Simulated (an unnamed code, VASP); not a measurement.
**Ge5P in VASP and in the unnamed code**

```xyz
6
Lattice="-3.0961 3.0961 3.4070 3.0961 -3.0961 3.4070 3.0961 3.0961 -3.4070" Properties=species:S:1:pos:R:3 pbc="T T T"
Ge    1.4646    1.4646    3.4070
Ge    1.6315    1.6315    0.0000
Ge   -1.4646    1.4646    3.4070
Ge    1.4646   -1.4646    3.4070
Ge    0.0000    0.0000    3.4070
P     0.0000    0.0000    0.0000
```

Alike in both runs: task relaxation of cell and atoms; functional PBE; k mesh 4 × 4 × 4; occupations gaussian, width 0.1 eV; no spin polarisation.

|  | VASP | unnamed code |
| --- | --- | --- |
| version | VASP 6.6.1 | unnamed code |
| potentials or method | VASP PAW PBE potentials, release 64 (Ge_d, P) | scalar-relativistic, plane waves, PAW |
| plane-wave cutoff (eV) | 600 | 420 |
| valence electrons in the cell | 75 | 75 |

The unnamed code gave:

- gap on the k mesh at the Fermi level, each at its own relaxed structure (eV): none
- relaxed volume (Å³/atom): 23.00
- relaxed length of the cell vector where the two differ most in proportion (Å): 5.745

Estimate VASP's values.

gap on the k mesh at the Fermi level, each at its own relaxed structure (eV): none; relaxed volume (Å³/atom): 23.03; relaxed length of the cell vector where the two differ most in proportion (Å): 5.751.

A gap of «none» marks a metal or a gap that the smearing closes.

Run times:

|  | VASP | unnamed code |
| --- | --- | --- |
| wall time | not given | 177 s |
| run on | 1 core | 1 thread |
| processor | virtual AMD Turin | Intel Xeon at 2.5 GHz (Skylake/Cascade Lake) |
| launch command | `mpirun -np 1 vasp_std > vasp.out` | `dft run input.yaml --threads 1 --pin off --max-ram 2560MiB --backend cpu --events-out ev --progress --plain --runs-dir out` |

Each time is that of a single run on a shared host, so it is rough. The unnamed code's time covers its whole relaxation, of 15 steps. The unnamed code was a development build. These times show the scale of the cost.
